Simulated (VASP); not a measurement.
# HgTe (P3_121) in VASP: relaxation of the atoms with r2SCAN

Aim: the relaxation of the atoms of HgTe with r2SCAN.

All numbers are computed with VASP 6.6.1; they aren't measurements. Logs are shortened: lines on timing, memory, paths and dates and some standing lists are left out, and cuts for length are marked.

**1. The cell of the first run**

The structure is trigonal, space group P3_121 (No. 152). The conventional cell has a = 4.655 Å, b = 4.655 Å, c = 10.423 Å, α = 90.00°, β = 90.00°, γ = 120.00°. Within 3.7 Å of Hg (site symmetry 2) lie 6 Te at 2.72 to 3.69 Å. Within 3.7 Å of Te (site symmetry 2) lie 6 Hg at 2.72 to 3.69 Å.

**2. Relaxation of the atoms, r2SCAN**

Contents of POSCAR:

```
HgTe
1.0
    4.6554380000      0.0000000000      0.0000000000
   -2.3277190000      4.0317270000      0.0000000000
    0.0000000000      0.0000000000     10.4231890000
Hg Te
3 3
Direct
    0.3161420000      0.3161420000      0.0000000000
    0.0000000000      0.6838580000      0.6666666667
    0.6838580000      0.0000000000      0.3333333333
    0.4855710000      0.4855710000      0.5000000000
    0.0000000000      0.5144290000      0.1666666667
    0.5144290000      0.0000000000      0.8333333333
```

Contents of INCAR.step1:

```
SYSTEM = HgTe
PREC     = Accurate       ! precision mode
ENCUT    = 520            ! plane-wave cutoff, eV
ISMEAR   = 0              ! smearing method
SIGMA    = 0.01           ! smearing width, eV
LREAL    = .False.        ! projectors in reciprocal space
LASPH    = .True.         ! aspherical terms in the spheres
NELM     = 60             ! most SCF steps
GGA      = PE             ! functional
ALGO     = Normal         ! electronic algorithm
EDIFF    = 1E-4           ! SCF threshold, eV
LWAVE    = .True.         ! write WAVECAR
LCHARG   = .False.        ! write CHGCAR
```

Contents of INCAR.step2:

```
SYSTEM = HgTe
PREC     = Accurate       ! precision mode
ENCUT    = 520            ! plane-wave cutoff, eV
EDIFF    = 1E-6           ! SCF threshold, eV
ISMEAR   = 0              ! smearing method
SIGMA    = 0.01           ! smearing width, eV
LREAL    = .False.        ! projectors in reciprocal space
LASPH    = .True.         ! aspherical terms in the spheres
NELM     = 60             ! most SCF steps
ALGO     = Normal         ! electronic algorithm
ISIF     = 2              ! what is computed and relaxed
LWAVE    = .False.        ! write WAVECAR
LCHARG   = .False.        ! write CHGCAR
METAGGA  = R2SCAN         ! meta-GGA
LMIXTAU  = .True.       
IBRION   = 2              ! ionic algorithm
NSW      = 60             ! ionic steps
EDIFFG   = -0.01          ! ionic threshold
ISTART   = 1
```

Contents of KPOINTS:

```
Automatic mesh
0
Gamma
  3 3 1
  0 0 0
```

Potentials or basis: VASP PAW PBE potentials, release 64 (Hg, Te).

Command:

```sh
$ cat potpaw_PBE.64/Hg/POTCAR potpaw_PBE.64/Te/POTCAR > POTCAR
$ cp INCAR.step1 INCAR
$ mpirun -np 1 vasp_std > vasp.out
$ cp INCAR.step2 INCAR
$ mpirun -np 1 vasp_std > vasp.out
```

OUTCAR:

```text
SYSTEM = HgTe
   PREC = Accurate
   ENCUT = 520
   EDIFF = 1E-6
   ISMEAR = 0
   LREAL = .False.
   LASPH = .True.
   NELM = 60
   ISIF = 2
   METAGGA = R2SCAN
   IBRION = 2
   NSW = 60
   EDIFFG = -0.01
   ISTART = 1

 ion  position               nearest neighbor table
   1  0.316  0.316  0.000-   6 2.72   5 2.72   6 3.33   5 3.33   5 3.69   6 3.69
   2  0.000  0.684  0.667-   6 2.72   4 2.72   6 3.33   4 3.33   4 3.69   6 3.69
   3  0.684  0.000  0.333-   5 2.72   4 2.72   5 3.33   4 3.33   5 3.69   4 3.69
   4  0.486  0.486  0.500-   3 2.72   2 2.72   3 3.33   2 3.33   2 3.69   3 3.69
   5  0.000  0.514  0.167-   3 2.72   1 2.72   3 3.33   1 3.33   1 3.69   3 3.69
   6  0.514  0.000  0.833-   2 2.72   1 2.72   2 3.33   1 3.33   2 3.69   1 3.69

  LATTYP: Found a hexagonal cell.
 ALAT       =     4.6554380000
 C/A-ratio  =     2.2389276798

  Lattice vectors:

 A1 = (   4.6554380000,   0.0000000000,   0.0000000000)
 A2 = (  -2.3277190000,   4.0317270000,   0.0000000000)
 A3 = (   0.0000000000,   0.0000000000,  10.4231890000)

Analysis of symmetry for initial positions (statically):
=====================================================================
 Subroutine PRICEL returns:
 Original cell was already a primitive cell.

 Routine SETGRP: Setting up the symmetry group for a
 hexagonal supercell.

 Subroutine GETGRP returns: Found  6 space group operations
 (whereof  2 operations were pure point group operations)
 out of a pool of 24 trial point group operations.

The static configuration has the point symmetry C_2 .
 The point group associated with its full space group is D_3 .

Analysis of symmetry for dynamics (positions and initial velocities):
=====================================================================
 Subroutine PRICEL returns:
 Original cell was already a primitive cell.

 Routine SETGRP: Setting up the symmetry group for a
 hexagonal supercell.

 Subroutine GETGRP returns: Found  6 space group operations
 (whereof  2 operations were pure point group operations)
 out of a pool of 24 trial point group operations.

The dynamic configuration has the point symmetry C_2 .
 The point group associated with its full space group is D_3 .

 Subroutine INISYM returns: Found  6 space group operations
 (whereof  2 operations are pure point group operations),
 and found     1 'primitive' translations

----------------------------------------------------------------------------------------

                                     Primitive cell

  volume of cell :     195.6376

  direct lattice vectors                    reciprocal lattice vectors
     4.655438000  0.000000000  0.000000000     0.214802560  0.124016333  0.000000000
    -2.327719000  4.031727000  0.000000000     0.000000000  0.248032667  0.000000000
     0.000000000  0.000000000 10.423189000     0.000000000  0.000000000  0.095939928

  length of vectors
     4.655438000  4.655437503 10.423189000     0.248032640  0.248032667  0.095939928

  position of ions in fractional coordinates (direct lattice)
     0.316142000  0.316142000  0.000000000
     0.000000000  0.683858000  0.666666667
     0.683858000  0.000000000  0.333333333
     0.485571000  0.485571000  0.500000000
     0.000000000  0.514429000  0.166666667
     0.514429000  0.000000000  0.833333333

  ion indices of the primitive-cell ions
   primitive index   ion index
                 1           1
                 2           2
                 3           3
                 4           4
                 5           5
                 6           6

----------------------------------------------------------------------------------------

 KPOINTS: Automatic mesh

Automatic generation of k-mesh.
 Grid dimensions read from file:
 generate k-points for:    3    3    1

 Generating k-lattice:

  Cartesian coordinates                     Fractional coordinates (reciprocal lattice)
     0.071600853  0.041338778  0.000000000     0.333333333  0.000000000  0.000000000
     0.000000000  0.082677556  0.000000000     0.000000000  0.333333333  0.000000000
     0.000000000  0.000000000  0.095939928     0.000000000  0.000000000  1.000000000

  Length of vectors
     0.082677547  0.082677556  0.095939928

  Shift w.r.t. Gamma in fractional coordinates (k-lattice)
     0.000000000  0.000000000  0.000000000

 Subroutine IBZKPT returns following result:
 ===========================================

 Found      3 irreducible k-points:

 Following reciprocal coordinates:
            Coordinates               Weight
  0.000000  0.000000  0.000000      1.000000
  0.333333  0.000000  0.000000      6.000000
  0.333333  0.333333  0.000000      2.000000
   k-points           NKPTS =      3   k-points in BZ     NKDIM =      3   number of bands    NBANDS=     32
   number of dos      NEDOS =    301   number of ions     NIONS =      6
   total plane-waves  NPLWV = 103680
   dimension x,y,z NGX =    36 NGY =   36 NGZ =   80
   dimension x,y,z NGXF=    72 NGYF=   72 NGZF=  160
   ions per type =               3   3
   NGX,Y,Z   is equivalent  to a cutoff of  12.86, 12.86, 12.76 a.u.
   NGXF,Y,Z  is equivalent  to a cutoff of  25.71, 25.71, 25.52 a.u.
 SYSTEM =  HgTe
   PREC   = accura    normal or accurate (medium, high low for compatibility)
   ISTART =      1    job   : 0-new  1-cont  2-samecut
   ICHARG =      0    charge: 1-file 2-atom 10-const
   ISPIN  =      1    spin polarized calculation?
   LNONCOLLINEAR =      F non collinear calculations
   LSORBIT =      F    spin-orbit coupling
   LASPH  =      T    aspherical Exc in radial PAW
   ENCUT  =  520.0 eV  38.22 Ry    6.18 a.u.   8.66  8.66 19.38*2*pi/ulx,y,z
   NELM   =     60;   NELMIN=  2; NELMDL=  0     # of ELM steps
   EDIFF  = 0.1E-05   stopping-criterion for ELM
   LREAL  =      F    real-space projection
   EDIFFG = -.1E-01   stopping-criterion for IOM
   NSW    =     60    number of steps for IOM
   IBRION =      2    ionic relax: 0-MD 1-quasi-New 2-CG
   NFREE  =      1    steps in history (QN), initial steepest desc. (CG)
   ISIF   =      2    stress and relaxation
   ISYM   =      2    0-nonsym 1-usesym 2-fastsym
   POTIM  = 0.5000    time-step for ionic-motion
   TEBEG  =    0.0;   TEEND  =   0.0 temperature during run
   PSTRESS=    0.0 pullay stress
   NELECT =      54.0000    total number of electrons
   NUPDOWN=      -1.0000    fix difference up-down
   EMIN   =  10.00;   EMAX   =-10.00  energy-range for DOS
   EFERMI =   0.00;   METHOD = LEGACY
   ISMEAR =     0;   SIGMA  =   0.01  broadening in eV -4-tet -1-fermi 0-gaus
   EFERMI_NEDOS =   21; number of points for ismear=-14 and -15
   IALGO  =     38    algorithm
   IMIX   =      4    mixing-type and parameters
     AMIX     =   0.40;   BMIX     =  1.00
     AMIX_MAG =   1.60;   BMIX_MAG =  1.00
  volume/ion in A,a.u.               =      32.61       220.04
  Fermi-wavevector in a.u.,A,eV,Ry     =   1.065914  2.014285 15.458555  1.136172
  Thomas-Fermi vector in A             =   2.201481
   LORBIT       =      0    0 simple, 1 ext, 2 COOP (PROOUT), +10 PAW based schemes
   METAGGA = R2SCAN    functional components
   LHFCALC =     F    Hartree Fock is set to
   AEXX    =    0.0000 exact exchange contribution
   IVDW    =     0    specifies the selected vdW correction
   LEPSILON=     F    determine dielectric tensor
   LRPA    =     F    only Hartree local field effects (RPA)
 conjugate gradient relaxation of ions
 non-spin polarized calculation
 Gauss-broadening in eV      SIGMA  =   0.01
  energy-cutoff  :      520.00
  volume of cell :      195.64
 maximum number of plane-waves:      5269
 NGX is ok and might be reduce to    36
   NGX = 17   NGY = 17   NGZ = 39

--------------------------------------- Ionic step        1  -------------------------------------------

 number of electron      53.9999996 magnetization

 Free energy of the ion-electron system (eV)
  ---------------------------------------------------
  ext. energy  EPLUGINS =         0.00000000
  ---------------------------------------------------
  free energy    TOTEN  =      -225.03210395 eV

  energy without entropy =     -225.03210395  energy(sigma->0) =     -225.03210395

------------------------ aborting loop because EDIFF is reached ----------------------------------------

  FORCE on cell =-STRESS in cart. coord.  units (eV):
  Direction    XX          YY          ZZ          XY          YZ          ZX
  --------------------------------------------------------------------------------------
  -------------------------------------------------------------------------------------
  Total        0.9273496      0.9273493     -0.0393349      0.0000000     -0.0000000      0.0000000
  in kB        7.5945455      7.5945433     -0.3221336      0.0000000     -0.0000000      0.0000000
  external PRESSURE =       4.9556517 kB  Pullay stress =       0.0000000 kB
[... 265 lines left out ...]
  energy  without entropy=     -225.0336156580  energy(sigma->0) =     -225.03361566

--------------------------------------- Ionic step        8  -------------------------------------------

 number of electron      53.9999996 magnetization

 Free energy of the ion-electron system (eV)
  ---------------------------------------------------
  ext. energy  EPLUGINS =         0.00000000
  ---------------------------------------------------
  free energy    TOTEN  =      -225.03376338 eV

  energy without entropy =     -225.03376338  energy(sigma->0) =     -225.03376338

 E-fermi :   2.9246     XC(G=0):  -9.5895

 val. band max:        2.8537770768   @ k =   0.0000   0.0000   0.0000
 cond. band min:       3.9397534448   @ k =   0.0000   0.0000   0.0000
 fundamental gap:      1.0859763680
 Fermi energy:         2.9246290946

 k-point     1 :       0.0000    0.0000    0.0000
  band No.  band energies     occupation
      1      -9.2380      2.00000
      2      -8.3297      2.00000
      3      -8.3297      2.00000
      4      -4.5463      2.00000
      5      -4.5463      2.00000
      6      -4.2691      2.00000
[... 24 lines left out ...]
     31       6.4644      0.00000
     32       6.4644      0.00000

 k-point     2 :       0.3333    0.0000    0.0000
  band No.  band energies     occupation
      1      -8.7984      2.00000
      2      -8.3032      2.00000
      3      -8.1591      2.00000
      4      -4.5672      2.00000
      5      -4.5274      2.00000
      6      -4.2525      2.00000
[... 24 lines left out ...]
     31       6.1226      0.00000
     32       7.7007      0.00000

 k-point     3 :       0.3333    0.3333    0.0000
  band No.  band energies     occupation
      1      -8.4973      2.00000
      2      -8.2104      2.00000
      3      -8.2103      2.00000
      4      -4.5397      2.00000
      5      -4.5397      2.00000
      6      -4.1464      2.00000
[... 57 lines left out ...]
  FREE ENERGIE OF THE ION-ELECTRON SYSTEM (eV)
  ---------------------------------------------------
  free  energy   TOTEN  =      -225.0337633754 eV

  energy  without entropy=     -225.0337633754  energy(sigma->0) =     -225.03376338

 reached required accuracy - stopping structural energy minimisation
```

It took 9.2 min on 1 thread of Intel Xeon Platinum 8259CL at 2.50GHz (Skylake/Cascade Lake), shared host; peak memory 0.33 GiB.

What came out:

- Free energy: -225.0338 eV
- Energy gained by relaxing: 0.3 meV/atom
- Ionic steps: 8
- Pressure after relaxing: 0.7 GPa
- Largest force after relaxing: 0.009 eV/Å
- Band gap on the k mesh: 1.09 eV

Forces on the atoms (eV/Å):
```
Hg   0.000  0.001  0.000
Hg   0.000 -0.001  0.000
Hg  -0.001  0.000  0.000
Te  -0.005 -0.008  0.000
Te  -0.005  0.008  0.000
Te   0.009  0.000  0.000
```

The path:
| step | energy change (eV) | largest force (eV/Å) | pressure (GPa) |
| --- | --- | --- | --- |
| 1 | 0.0000 | 0.0280 | 0.50 |
| 2 | -0.0002 | 0.0274 | 0.52 |
| 3 | -0.0006 | 0.0257 | 0.58 |
| 4 | -0.0009 | 0.0323 | 0.71 |
| 5 | -0.0011 | 0.0290 | 0.71 |
| 6 | -0.0015 | 0.0191 | 0.72 |
| 7 | -0.0015 | 0.0109 | 0.75 |
| 8 | -0.0017 | 0.0093 | 0.74 |

Final structure:
```
CELL_PARAMETERS angstrom
4.65544 0.00000 0.00000
-2.32772 4.03173 0.00000
0.00000 0.00000 10.42319
ATOMIC_POSITIONS crystal
Hg 0.30868 0.30868 0.00000
Hg 0.00000 0.69132 0.66667
Hg 0.69132 0.00000 0.33333
Te 0.48771 0.48771 0.50000
Te 0.00000 0.51229 0.16667
Te 0.51229 0.00000 0.83333
```

Caveat: the k points lie up to 0.60 Å⁻¹ apart; the PAW data sets were made with another functional, which shifts forces and pressure a little; spin-orbit coupling is left out, which moves the levels of the heavy elements; an odd mesh through Γ misses points on the zone boundary, where band edges can lie.
